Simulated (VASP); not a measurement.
Write the native input for VASP 6.6.1 that does the following.

```
Task                   : single point
Functional             : LDA
Potentials or basis    : VASP PAW LDA potentials, release 64 (Ti_sv, O)
Cutoff                 : 600 eV
k mesh                 : 8 × 8 × 6
Occupations            : gaussian, width 0.05 eV
Spin                   : no spin polarisation
Dipole correction      : no
Further INCAR settings : ALGO = Normal; EDIFF = 1e-06; NBANDS = 33
```

The structure of TiO2 lies in POSCAR:

```
TiO2
1.0
    2.6439701434     -2.6439844221     -0.0185823916
    2.6439701434      2.6439844221     -0.0185823916
   -2.6076207123      0.0000000000      4.5339489732
Ti O
2 4
Direct
    0.1250838811      0.8749161189      0.2500000000
    0.8749161189      0.1250838811      0.7500000000
    0.3329229847      0.0831208130      0.6659429413
    0.6670770153      0.9168791870      0.3340570587
    0.9168791870      0.6670770153      0.8340570587
    0.0831208130      0.3329229847      0.1659429413
```

This cell differs from its parent crystal: strain -0.0450 x Voigt [0, 0, 1, 0, 0, 0].

One way to write it, as run:

INCAR

```
SYSTEM = TiO2
PREC = Accurate ; ENCUT = 600
EDIFF = 1E-6 ; ISMEAR = 0
SIGMA = 0.05 ; LREAL = .FALSE.
LASPH = .TRUE. ; NELM = 120
ALGO = Normal ; ISIF = 2
LWAVE = .FALSE. ; LCHARG = .FALSE.
GGA = CA ; NBANDS = 33
GGA_COMPAT = .FALSE.
```

KPOINTS

```
Automatic mesh
0
G
  8 8 6
  0 0 0
```

Potentials or basis: VASP PAW LDA potentials, release 64 (Ti_sv, O).

Command:

```sh
$ cat potpaw_LDA.64/Ti_sv/POTCAR potpaw_LDA.64/O/POTCAR > POTCAR
$ mpirun -np 1 vasp_std > vasp.out
```

It gave:

```
Pressure               : 14.5 GPa
Largest force          : 1.237 eV/Å
Band gap on the k mesh : 2.14 eV (least direct gap 2.44 eV)
```

Caveat: the cell differs from its parent crystal (strain -0.0450 x Voigt [0, 0, 1, 0, 0, 0]); the stress differs along the axes, from 8 to 27 GPa; forces of over 1 eV/Å act on the atoms, so gaps and moduli don't describe the material at rest.

Run time: 7.5 min on 1 thread of Oxide Virtual Turin-like Processor, on a shared host, peak memory 0.3 GiB.
